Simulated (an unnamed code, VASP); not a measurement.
# Two plane-wave programs on Al

INCAR

```
PREC     = Accurate       # precision mode
ENCUT    = 600            # plane-wave cutoff, eV
EDIFF    = 1E-6           # SCF threshold, eV
ISMEAR   = -1             # smearing method
SIGMA    = 0.1            # smearing width, eV
LREAL    = False          # projectors in reciprocal space
LASPH    = True           # aspherical terms in the spheres
NELM     = 60             # most SCF steps
ALGO     = Normal         # electronic algorithm
ISIF     = 3              # what is computed and relaxed
LWAVE    = False          # write WAVECAR
LCHARG   = False          # write CHGCAR
GGA      = CA             # functional
IBRION   = 2              # ionic algorithm
NSW      = 80             # ionic steps
EDIFFG   = -0.01          # ionic threshold
```

Contents of KPOINTS:

```
regular mesh
0
Gamma
  8 8 11
```

File POSCAR:

```
Al
1.0
    4.5439481664      0.0000000000      0.0000000000
   -2.2719740832      3.9351745456      0.0000000000
    0.0000000000      0.0000000000      2.7854402260
Al
3
Direct
    0.0000000000      0.0000000000      0.0000000000
    0.3333333333      0.6666666667      0.5000000000
    0.6666666667      0.3333333333      0.5000000000
```

Input for the unnamed code:

```yaml
crystal:
  lattice:
    - [4.5439481664, 0.0, 0.0]
    - [-2.2719740832, 3.9351745456, 0.0]
    - [0.0, 0.0, 2.785440226]
  atoms:
    - { symbol: Al, position: [0.0, 0.0, 0.0] }
    - { symbol: Al, position: [0.3333333333, 0.6666666667, 0.5] }
    - { symbol: Al, position: [0.6666666667, 0.3333333333, 0.5] }
hamiltonian:
  xc: lda
  pseudopotentials:
    kind: paw
    paw:
      Al: "pseudopotentials/Al.paw"
basis:
  ecutwfc: 420
  fft_grid_basis: typed
kpoints:
  mp_grid: { grid: [8, 8, 11], shift: [0, 0, 0] }
magnetization:
  spin_polarized: false
scf:
  occupations: { method: fermi_dirac, width: 0.1 }
relax:
  max_steps: 60
  f_tol: 0.01
  cell: {}
```

Alike in both runs: task relaxation of cell and atoms; functional LDA; k mesh 8 × 8 × 11; occupations fermi-dirac, width 0.1 eV; no spin polarisation.

|  | VASP | unnamed code |
| --- | --- | --- |
| version | VASP 6.6.1 | unnamed code |
| potentials or method | VASP PAW LDA potentials, release 64 (Al), cutoff 600 eV | plane waves (420 eV) with PAW, scalar-relativistic |
| valence electrons in the cell | 9 | 9 |

|  | VASP | unnamed code | unnamed code less VASP |
| --- | --- | --- | --- |
| relaxed volume (Å³/atom) | 16.49 | 16.48 | -0.013 |
| relaxed cell length with the largest relative difference (Å) | 2.797 | 2.796 | -0.0010 |

LDA's correlation is that of Perdew and Zunger in VASP and of Perdew and Wang (1992) in the unnamed code.
